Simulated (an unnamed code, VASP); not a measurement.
One calculation of SiGe, two programs

Contents of POSCAR:

```
SiGe
1.0
    3.9064373059      0.0000000000      0.0000000000
   -1.9532186530      3.3830739452      0.0000000000
    0.0000000000      0.0000000000      6.4478110316
Ge Si
2 2
Direct
    0.3333333333      0.6666666667      0.0003974037
    0.6666666667      0.3333333333      0.5003974037
    0.3333333333      0.6666666667      0.3746025963
    0.6666666667      0.3333333333      0.8746025963
```

File INCAR.step1:

```
SYSTEM = SiGe
PREC = Accurate
ENCUT = 520
EDIFF = 1E-5
ISMEAR = 0
SIGMA = 0.01
LREAL = .FALSE.
LASPH = .TRUE.
NELM = 60
ALGO = Normal
ISIF = 2
LWAVE = .TRUE.
LCHARG = .FALSE.
GGA = PE
NBANDS = 26
KPAR = 4
```

Contents of INCAR.step2:

```
SYSTEM = SiGe
PREC = Accurate
ENCUT = 520
EDIFF = 1E-7
ISMEAR = 0
SIGMA = 0.01
LREAL = .FALSE.
LASPH = .TRUE.
NELM = 60
ALGO = Normal
ISIF = 2
LWAVE = .FALSE.
LCHARG = .FALSE.
GGA = PE
LHFCALC = .TRUE.
HFSCREEN = 0.2079
PRECFOCK = Normal
ISTART = 1
NBANDS = 26
KPAR = 4
```

Contents of KPOINTS:

```
Automatic mesh
0
G
  6 6 2
  0 0 0
```

Input for the unnamed code:

```yaml
crystal:
  lattice:
    - [3.9064373059, 0.0, 0.0]
    - [-1.953218653, 3.3830739452, 0.0]
    - [0.0, 0.0, 6.4478110316]
  atoms:
    - { symbol: Ge, position: [0.3333333333, 0.6666666667, 0.0003974037] }
    - { symbol: Ge, position: [0.6666666667, 0.3333333333, 0.5003974037] }
    - { symbol: Si, position: [0.3333333333, 0.6666666667, 0.3746025963] }
    - { symbol: Si, position: [0.6666666667, 0.3333333333, 0.8746025963] }
kpoints:
  mp_grid: { grid: [6, 6, 2] }
hamiltonian:
  xc: hse06
scf:
  occupations: { method: fixed }
  n_extra_bands: 5
output:
  forces: true
  stress: true
  eigenvalues: true
```

Alike in both runs: task single point; functional HSE06; k mesh 6 × 6 × 2; no spin polarisation.

```csv
,VASP,unnamed code
version,VASP 6.6.1,unnamed code
potentials or method,"VASP PAW PBE potentials, release 64 (Ge_d, Si)","plane waves, PAW"
plane-wave cutoff (eV),520,420
occupations,"gaussian, width 0.01 eV",fixed
valence electrons in the cell,36,36
```

```csv
,VASP,unnamed code,unnamed code less VASP
gap on the k mesh at the Fermi level (eV),0.98,0.97,-0.009
pressure (GPa),0.0,0.3,+0.22
"traceless stress, the component that is largest in VASP (GPa)",-0.22,-0.21,+0.016
rms of the force components (eV/Å),0.014,0.013,-0.0010
```

Atom by atom the forces differ by 0.001 eV/Å (rms over components). The unnamed code's warnings: stress exchange threshold loose, stress scf threshold loose.

The k mesh is coarse, so the values compare programs but aren't converged.

Time and hardware:

- unnamed code: 34 s of wall time on 4 threads of an Arm Neoverse N1, started by `dft run input.yaml --threads 4 --pin off --max-ram 3686MiB --backend cpu --events-out ev --progress --plain --runs-dir out`.

Each time is that of a single run on a shared host, so it is rough. A time includes anything else that the run computed. The unnamed code was a development build.
